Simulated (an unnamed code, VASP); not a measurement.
# AlGaN2 in VASP and in the unnamed code

The input INCAR:

```
ALGO = Normal
EDIFF = 1E-6
ENCUT = 600
GGA_COMPAT = False
ISIF = 2
ISMEAR = 0
LASPH = True
LCHARG = False
LREAL = False
LWAVE = False
NBANDS = 36
NELM = 120
PREC = Accurate
SIGMA = 0.05
```

KPOINTS

```
k-points
0
Gamma
  7 7 3
```

POSCAR

```
AlGaN2
1.0
   -3.1408770487      0.0000000000      0.0000000000
    0.0000000000     -3.1408770487      0.0000000000
   -0.5235842040      0.5235842040      8.8476758800
Al Ga N
2 2 4
Direct
    0.3640644850      0.6359355150      0.8154500000
    0.4474144850      0.5525855150      0.3154500000
   -0.0942605150      0.0942605150      0.5654500000
   -0.0109105150      0.0109105150      0.0654500000
    0.3442051131      0.1557948869      0.9345824050
    0.4275551131      0.0724448869      0.4345824050
   -0.1160761431      0.6160761431      0.6963175950
   -0.0327261431      0.5327261431      0.1963175950
```

Input for the unnamed code:

```yaml
crystal:
  lattice:
    - [-3.1408770487, 0.0, 0.0]
    - [0.0, -3.1408770487, 0.0]
    - [-0.523584204, 0.523584204, 8.84767588]
  atoms:
    - { symbol: Al, position: [0.364064485, 0.635935515, 0.81545] }
    - { symbol: Al, position: [0.447414485, 0.552585515, 0.31545] }
    - { symbol: Ga, position: [-0.094260515, 0.094260515, 0.56545] }
    - { symbol: Ga, position: [-0.010910515, 0.010910515, 0.06545] }
    - { symbol: "N", position: [0.3442051131, 0.1557948869, 0.934582405] }
    - { symbol: "N", position: [0.4275551131, 0.0724448869, 0.434582405] }
    - { symbol: "N", position: [-0.1160761431, 0.6160761431, 0.696317595] }
    - { symbol: "N", position: [-0.0327261431, 0.5327261431, 0.196317595] }
basis:
  ecutwfc: 420
kpoints:
  mp_grid: { grid: [7, 7, 3] }
hamiltonian:
  xc: lda
scf:
  occupations: { method: gaussian, width: 0.05 }
output:
  forces: true
  stress: true
  eigenvalues: true
```

Alike in both runs: task single point; functional LDA; k mesh 7 × 7 × 3; occupations gaussian, width 0.05 eV; no spin polarisation.

|  | VASP | unnamed code |
| --- | --- | --- |
| version | VASP 6.6.1 | unnamed code |
| potentials or method | VASP PAW LDA potentials, release 64 (Al, Ga_d, N) | scalar-relativistic, plane waves, PAW |
| plane-wave cutoff (eV) | 600 | 420 |
| valence electrons in the cell | 52 | 52 |

```csv
,VASP,unnamed code,unnamed code less VASP
gap on the k mesh at the Fermi level (eV),2.31,2.30,-0.005
least direct gap on the mesh (eV),2.36,2.36,-0.004
pressure (GPa),2.3,1.6,-0.71
"traceless stress, the component that is largest in VASP (GPa)",13.48,13.26,-0.226
rms of the force components (eV/Å),1.896,1.866,-0.0300
```

LDA's correlation is that of Perdew and Zunger in VASP and of Perdew and Wang (1992) in the unnamed code. Atom by atom the forces differ by 0.035 eV/Å (rms over components).

How long it took:

- unnamed code: 5 s of wall time on 2 threads of an Intel Xeon 6975P-C (Granite Rapids), started by `dft run input.yaml --threads 2 --pin off --max-ram 5120MiB --backend cpu --events-out ev --progress --plain --runs-dir out`.

Each time is that of a single run on a host shared with other jobs, which can slow it. A run may also have computed things that aren't shown. The unnamed code was a development build. These times show the scale of the cost.
